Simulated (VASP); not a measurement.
# Cd (P6_3/mmc) in VASP: single point with HSE06

Aim: the single point of Cd with HSE06.

All numbers are computed with VASP 6.6.1; they aren't measurements. Logs are shortened: lines on timing, memory, paths and dates and some standing lists are left out, and cuts for length are marked.

### Step 1. The cell of the first run

Symmetry: P6_3/mmc, No. 194, hexagonal system. Conventional cell: a = 3.009 Å, b = 3.009 Å, c = 5.845 Å, α = 90.00°, β = 90.00°, γ = 120.00°. Cd (site symmetry -6m2) has 12 Cd at 3.01 to 3.40 Å within 4.0 Å.

### Step 2. Single point, HSE06

POSCAR

```
Cd
1.0
    3.0090386044      0.0000000000      0.0000000000
   -1.5045193022      2.6059038723      0.0000000000
    0.0000000000      0.0000000000      5.8445685532
Cd
2
Direct
    0.3333333333      0.6666666667      0.2500000000
    0.6666666667      0.3333333333      0.7500000000
```

INCAR.step1

```
ALGO     = Normal         # electronic algorithm
EDIFF    = 1E-5           # SCF threshold, eV
ENCUT    = 520            # plane-wave cutoff, eV
GGA      = PE             # functional
ISIF     = 2              # what is computed and relaxed
ISMEAR   = -1             # smearing method
KPAR     = 4            
LASPH    = True           # aspherical terms in the spheres
LCHARG   = False          # write CHGCAR
LREAL    = False          # projectors in reciprocal space
LWAVE    = True           # write WAVECAR
NBANDS   = 19             # bands
NELM     = 60             # most SCF steps
PREC     = Accurate       # precision mode
SIGMA    = 0.05           # smearing width, eV
```

INCAR.step2

```
ALGO     = Normal         # electronic algorithm
EDIFF    = 1E-7           # SCF threshold, eV
ENCUT    = 520            # plane-wave cutoff, eV
GGA      = PE             # functional
HFSCREEN = 0.2079         # screening, 1/A
ISIF     = 2              # what is computed and relaxed
ISMEAR   = -1             # smearing method
ISTART   = 1            
KPAR     = 4            
LASPH    = True           # aspherical terms in the spheres
LCHARG   = False          # write CHGCAR
LHFCALC  = True           # exact exchange
LREAL    = False          # projectors in reciprocal space
LWAVE    = False          # write WAVECAR
NBANDS   = 19             # bands
NELM     = 60             # most SCF steps
PREC     = Accurate       # precision mode
PRECFOCK = Normal       
SIGMA    = 0.05           # smearing width, eV
```

KPOINTS

```
k-points
0
Gamma
  9 9 4
```

Potentials or basis: VASP PAW PBE potentials, release 64 (Cd).

Command:

```sh
cat potpaw_PBE.64/Cd/POTCAR > POTCAR
cp INCAR.step1 INCAR
mpirun -np 4 vasp_std > vasp.out
cp INCAR.step2 INCAR
mpirun -np 4 vasp_std > vasp.out
```

OUTCAR:

```text
EDIFF = 1E-7
   ENCUT = 520
   GGA = PE
   HFSCREEN = 0.2079
   ISIF = 2
   ISMEAR = -1
   ISTART = 1
   LASPH = True
   LHFCALC = True
   LREAL = False
   NELM = 60
   PREC = Accurate
   PRECFOCK = Normal

 ion  position               nearest neighbor table
   1  0.333  0.667  0.250-   2 3.40   2 3.40   2 3.40   2 3.40   2 3.40   2 3.40
   2  0.667  0.333  0.750-   1 3.40   1 3.40   1 3.40   1 3.40   1 3.40   1 3.40

  LATTYP: Found a hexagonal cell.
 ALAT       =     3.0090386044
 C/A-ratio  =     1.9423375109

  Lattice vectors:

 A1 = (   3.0090386044,   0.0000000000,   0.0000000000)
 A2 = (  -1.5045193022,   2.6059038723,   0.0000000000)
 A3 = (   0.0000000000,   0.0000000000,   5.8445685532)

Analysis of symmetry for initial positions (statically):
=====================================================================
 Subroutine PRICEL returns:
 Original cell was already a primitive cell.

 Routine SETGRP: Setting up the symmetry group for a
 hexagonal supercell.

 Subroutine GETGRP returns: Found 24 space group operations
 (whereof 12 operations were pure point group operations)
 out of a pool of 24 trial point group operations.

The static configuration has the point symmetry D_3d.
 The point group associated with its full space group is D_6h.

Analysis of symmetry for dynamics (positions and initial velocities):
=====================================================================
 Subroutine PRICEL returns:
 Original cell was already a primitive cell.

 Routine SETGRP: Setting up the symmetry group for a
 hexagonal supercell.

 Subroutine GETGRP returns: Found 24 space group operations
 (whereof 12 operations were pure point group operations)
 out of a pool of 24 trial point group operations.

The dynamic configuration has the point symmetry D_3d.
 The point group associated with its full space group is D_6h.

 Subroutine INISYM returns: Found 24 space group operations
 (whereof 12 operations are pure point group operations),
 and found     1 'primitive' translations

----------------------------------------------------------------------------------------

                                     Primitive cell

  volume of cell :      45.8288

  direct lattice vectors                    reciprocal lattice vectors
     3.009038604  0.000000000  0.000000000     0.332332061  0.191872005  0.000000000
    -1.504519302  2.605903872  0.000000000     0.000000000  0.383744009  0.000000000
     0.000000000  0.000000000  5.844568553     0.000000000  0.000000000  0.171099028

  length of vectors
     3.009038604  3.009038604  5.844568553     0.383744009  0.383744009  0.171099028

  position of ions in fractional coordinates (direct lattice)
     0.333333333  0.666666667  0.250000000
     0.666666667  0.333333333  0.750000000

  ion indices of the primitive-cell ions
   primitive index   ion index
                 1           1
                 2           2

----------------------------------------------------------------------------------------

 KPOINTS: k-points

Automatic generation of k-mesh.
 Grid dimensions read from file:
 generate k-points for:    9    9    4

 Generating k-lattice:

  Cartesian coordinates                     Fractional coordinates (reciprocal lattice)
     0.036925785  0.021319112  0.000000000     0.111111111 -0.000000000  0.000000000
     0.000000000  0.042638223  0.000000000     0.000000000  0.111111111  0.000000000
     0.000000000  0.000000000  0.042774757     0.000000000  0.000000000  0.250000000

  Length of vectors
     0.042638223  0.042638223  0.042774757

  Shift w.r.t. Gamma in fractional coordinates (k-lattice)
     0.000000000  0.000000000  0.000000000

 Subroutine IBZKPT returns following result:
 ===========================================

 Found     36 irreducible k-points:

 Following reciprocal coordinates:
            Coordinates               Weight
  0.000000  0.000000  0.000000      1.000000
  0.111111  0.000000  0.000000      6.000000
  0.222222  0.000000  0.000000      6.000000
  0.333333 -0.000000  0.000000      6.000000
  0.444444  0.000000  0.000000      6.000000
  0.111111  0.111111  0.000000      6.000000
[... 16 lines left out ...]
  0.333333  0.222222  0.250000     24.000000
  0.333333  0.333333  0.250000      4.000000
 [... further k-points ...]
   k-points           NKPTS =     36   k-points in BZ     NKDIM =    324   number of bands    NBANDS=     19
   number of dos      NEDOS =    301   number of ions     NIONS =      2
   total plane-waves  NPLWV =  27648
   dimension x,y,z NGX =    24 NGY =   24 NGZ =   48
   dimension x,y,z NGXF=    48 NGYF=   48 NGZF=   96
   ions per type =               2
   NGX,Y,Z   is equivalent  to a cutoff of  13.26, 13.26, 13.65 a.u.
   NGXF,Y,Z  is equivalent  to a cutoff of  26.52, 26.52, 27.31 a.u.
 SYSTEM =  unknown system
   PREC   = accura    normal or accurate (medium, high low for compatibility)
   ISTART =      1    job   : 0-new  1-cont  2-samecut
   ICHARG =      0    charge: 1-file 2-atom 10-const
   ISPIN  =      1    spin polarized calculation?
   LNONCOLLINEAR =      F non collinear calculations
   LSORBIT =      F    spin-orbit coupling
   LASPH  =      T    aspherical Exc in radial PAW
   ENCUT  =  520.0 eV  38.22 Ry    6.18 a.u.   5.59  5.59 10.87*2*pi/ulx,y,z
   NELM   =     60;   NELMIN=  2; NELMDL=  0     # of ELM steps
   EDIFF  = 0.1E-06   stopping-criterion for ELM
   LREAL  =      F    real-space projection
   EDIFFG = 0.1E-05   stopping-criterion for IOM
   NSW    =      0    number of steps for IOM
   IBRION =     -1    ionic relax: 0-MD 1-quasi-New 2-CG
   NFREE  =      0    steps in history (QN), initial steepest desc. (CG)
   ISIF   =      2    stress and relaxation
   ISYM   =      3    0-nonsym 1-usesym 2-fastsym
   POTIM  = 0.5000    time-step for ionic-motion
   TEBEG  =    0.0;   TEEND  =   0.0 temperature during run
   PSTRESS=    0.0 pullay stress
   NELECT =      24.0000    total number of electrons
   NUPDOWN=      -1.0000    fix difference up-down
   EMIN   =  10.00;   EMAX   =-10.00  energy-range for DOS
   EFERMI =   0.00;   METHOD = LEGACY
   ISMEAR =    -1;   SIGMA  =   0.05  broadening in eV -4-tet -1-fermi 0-gaus
   EFERMI_NEDOS =   21; number of points for ismear=-14 and -15
   IALGO  =     38    algorithm
   IMIX   =      1    mixing-type and parameters
     AMIX     =   0.40;   BMIX     =  1.00
     AMIX_MAG =   1.60;   BMIX_MAG =  1.00
  volume/ion in A,a.u.               =      22.91       154.63
  Fermi-wavevector in a.u.,A,eV,Ry     =   1.319570  2.493625 23.691342  1.741265
  Thomas-Fermi vector in A             =   2.449458
   LORBIT       =      0    0 simple, 1 ext, 2 COOP (PROOUT), +10 PAW based schemes
   GGA     = PE    functional components
   LHFCALC =     T    Hartree Fock is set to
   PRECFOCK=normal    Normal, Fast or Accurate (Low or Medium for compatibility)
   ENCUT4O =  -1.0   cutoff for four orbital integrals eV
   NKREDX  =     1    reduce k-point grid by
   NKREDY  =     1    reduce k-point grid by
   NKREDZ  =     1    reduce k-point grid by
   AEXX    =    0.2500 exact exchange contribution
   HFSCREEN=    0.2079 screening length (either q_TF or 0.3 A-1)
   HFSCREENC=   0.2079 screening length for correlation (either q_TF or 0.3 A-1)
   ENCUTFOCK=  -1.0 apply spherical cutoff to Coloumb kernel
   IVDW    =     0    specifies the selected vdW correction
   LEPSILON=     F    determine dielectric tensor
   LRPA    =     F    only Hartree local field effects (RPA)
 non-spin polarized calculation
  energy-cutoff  :      520.00
  volume of cell :       45.83
 maximum number of plane-waves:      1270
 NGX is ok and might be reduce to    24

 number of electron      23.9999994 magnetization

 Free energy of the ion-electron system (eV)
  ---------------------------------------------------
  ext. energy  EPLUGINS =         0.00000000
  ---------------------------------------------------
  free energy    TOTEN  =        -1.80086785 eV

  energy without entropy =       -1.79477672  energy(sigma->0) =       -1.79782229

 E-fermi :   2.7537     XC(G=0):  -8.8190

 val. band max:        2.5895164504   @ k =   0.1111   0.0000   0.2500
 cond. band min:       2.8066782270   @ k =   0.3333   0.2222   0.2500
 fundamental gap:      0.2171617766
 Fermi energy:         2.7536746228

 k-point     1 :       0.0000    0.0000    0.0000
  band No.  band energies     occupation
      1      -8.8864      2.00000
      2      -8.7105      2.00000
      3      -8.3509      2.00000
      4      -8.3509      2.00000
      5      -8.3124      2.00000
      6      -8.3124      2.00000
[... 11 lines left out ...]
     18      18.3068      0.00000
     19      18.9298      0.00000

 k-point     2 :       0.1111    0.0000    0.0000
  band No.  band energies     occupation
      1      -8.7806      2.00000
      2      -8.6281      2.00000
      3      -8.3881      2.00000
      4      -8.3425      2.00000
      5      -8.2398      2.00000
      6      -8.2045      2.00000
[... 11 lines left out ...]
     18      17.2430      0.00000
     19      19.0461      0.00000

 k-point     3 :       0.2222    0.0000    0.0000
  band No.  band energies     occupation
      1      -8.7635      2.00000
      2      -8.5826      2.00000
      3      -8.3673      2.00000
      4      -8.2004      2.00000
      5      -8.1913      2.00000
      6      -7.9902      2.00000
[... 11 lines left out ...]
     18      15.5619      0.00000
     19      16.6018      0.00000

 k-point     4 :       0.3333   -0.0000    0.0000
  band No.  band energies     occupation
      1      -8.9329      2.00000
      2      -8.7583      2.00000
      3      -8.5056      2.00000
      4      -8.1834      2.00000
      5      -8.1419      2.00000
      6      -8.0241      2.00000
[... 407 lines left out ...]
     18      12.7175      0.00000
     19      14.7924      0.00000

 k-point    23 :       0.3333    0.2222    0.2500
  band No.  band energies     occupation
      1      -8.6082      2.00000
      2      -8.5712      2.00000
      3      -8.4461      2.00000
      4      -8.3915      2.00000
      5      -8.2476      2.00000
      6      -7.9545      2.00000
[... 11 lines left out ...]
     18      11.2351      0.00000
     19      13.8838      0.00000

 k-point    24 :       0.3333    0.3333    0.2500
  band No.  band energies     occupation
      1      -8.4901      2.00000
      2      -8.4003      2.00000
      3      -8.4003      2.00000
      4      -8.1996      2.00000
      5      -8.1512      2.00000
      6      -8.1512      2.00000
[... 11 lines left out ...]
     18      10.6353      0.00000
     19      11.9054      0.00000

 [... further k-points ...]

------------------------ aborting loop because EDIFF is reached ----------------------------------------

  FORCE on cell =-STRESS in cart. coord.  units (eV):
  Direction    XX          YY          ZZ          XY          YZ          ZX
  --------------------------------------------------------------------------------------
  -------------------------------------------------------------------------------------
  Total       -0.6451126     -0.6451126      0.7364612      0.0000000     -0.0000000      0.0000000
  in kB      -22.5531659    -22.5531659     25.7467155      0.0000000     -0.0000000      0.0000000
  external PRESSURE =      -6.4532054 kB  Pullay stress =       0.0000000 kB

 VOLUME and BASIS-vectors are now :
 -----------------------------------------------------------------------------
  energy-cutoff  :      520.00
  volume of cell :       45.83
      direct lattice vectors                 reciprocal lattice vectors
     3.009038604  0.000000000  0.000000000     0.332332061  0.191872005  0.000000000
    -1.504519302  2.605903872  0.000000000     0.000000000  0.383744009  0.000000000
     0.000000000  0.000000000  5.844568553     0.000000000  0.000000000  0.171099028

 POSITION                                       TOTAL-FORCE (eV/Angst)
 -----------------------------------------------------------------------------------
     -0.00000      1.73727      1.46114         0.000000     -0.000000     -0.000000
      1.50452      0.86863      4.38343         0.000000      0.000000      0.000000
 -----------------------------------------------------------------------------------
    total drift:                                0.000000     -0.000000      0.000000

  FREE ENERGIE OF THE ION-ELECTRON SYSTEM (eV)
  ---------------------------------------------------
  free  energy   TOTEN  =        -1.8008678549 eV

  energy  without entropy=       -1.7947767221  energy(sigma->0) =       -1.79782229
```

It took 72 min on 4 MPI ranks of Intel Xeon Platinum 8259CL at 2.50GHz (Skylake/Cascade Lake), shared host; peak memory 0.3 GiB.

What came out:

- Free energy: -1.8009 eV
- Pressure: -0.6 GPa
- Band gap on the k mesh: zero (bands 12 and 13 overlap by 4.47 eV)

Levels at points of the mesh, in eV from the Fermi level:
```csv
k point,band 9,band 10,band 11,band 12,band 13,band 14,band 15,band 16
"(0.00, 0.00, 0.00)",-10.39,-10.39,-9.84,-4.10,-3.49,10.04,14.15,14.98
"(0.00, 0.00, 0.50)",-10.48,-10.48,-8.32,-8.32,3.20,3.20,15.30,15.30
```

Caveat: the PAW data sets were made with another functional, which shifts forces and pressure a little.

The gap in the log of VASP goes by the Fermi energy; the results here count the filled bands.